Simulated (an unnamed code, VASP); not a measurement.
# One calculation of LiF, two programs

POSCAR

```
LiF
1.0
    0.0000000000      1.9867804471      1.9867804471
    1.9867804471      0.0000000000      1.9867804471
    1.9867804471      1.9867804471      0.0000000000
F Li
1 1
Direct
    0.5000000000      0.5000000000      0.5000000000
    0.0000000000      0.0000000000      0.0000000000
```

INCAR.step1

```
PREC = Accurate
ENCUT = 520
EDIFF = 1E-5
ISMEAR = -1
SIGMA = 0.05
LREAL = F
LASPH = T
NELM = 60
ALGO = Normal
ISIF = 2
LWAVE = T
LCHARG = F
GGA = PE
NBANDS = 12
```

INCAR.step2

```
PREC = Accurate
ENCUT = 520
EDIFF = 1E-7
ISMEAR = -1
SIGMA = 0.05
LREAL = F
LASPH = T
NELM = 60
ALGO = Normal
ISIF = 2
LWAVE = F
LCHARG = F
GGA = PE
LHFCALC = T
AEXX = 0.25
PRECFOCK = Normal
ISTART = 1
NBANDS = 12
```

Contents of KPOINTS:

```
regular mesh
0
Gamma
  8 8 8
```

Contents of input:

```
crystal:
  lattice:
    - [0.0, 1.9867804471, 1.9867804471]
    - [1.9867804471, 0.0, 1.9867804471]
    - [1.9867804471, 1.9867804471, 0.0]
  atoms:
    - { symbol: F, position: [0.5, 0.5, 0.5] }
    - { symbol: Li, position: [0.0, 0.0, 0.0] }
hamiltonian:
  xc: pbe0
  pseudopotentials: { kind: paw }
kpoints:
  mp_grid: { grid: [8, 8, 8] }
scf:
  occupations: { method: fermi_dirac, width: 0.05 }
output:
  forces: true
  stress: true
  eigenvalues: true
```

Alike in both runs: task single point; functional PBE0; k mesh 8 × 8 × 8; occupations fermi-dirac, width 0.05 eV; no spin polarisation.

|  | VASP | unnamed code |
| --- | --- | --- |
| version | VASP 6.6.1 | unnamed code |
| potentials or method | VASP PAW PBE potentials, release 64 (F, Li_sv) | unnamed-code PAW |
| plane-wave cutoff (eV) | 520 | 420 |
| valence electrons in the cell | 10 | 10 |

The unnamed code gave:

| Item | Value |
| --- | --- |
| gap on the k mesh at the Fermi level (eV) | 12.56 |
| least direct gap on the mesh (eV) | 12.56 |

**Question.** Estimate VASP's values.

**Answer.** gap on the k mesh at the Fermi level (eV): 12.55; least direct gap on the mesh (eV): 12.55.

The functional is the same, so the differences come from potentials, cutoffs and numerics.

Noted on VASP's run: the cutoff is under 1.25 times that of the potentials, so the pressure is a little rough.

Cost of the runs:

- unnamed code: 9.8 s of wall time on 1 NVIDIA H100 GPU, with 2 threads of an AMD EPYC 7R13 (Zen 3).

Each time is that of a single run on a shared host, so it is rough. A time includes anything else that the run computed. The unnamed code was a development build. These times show the scale of the cost.
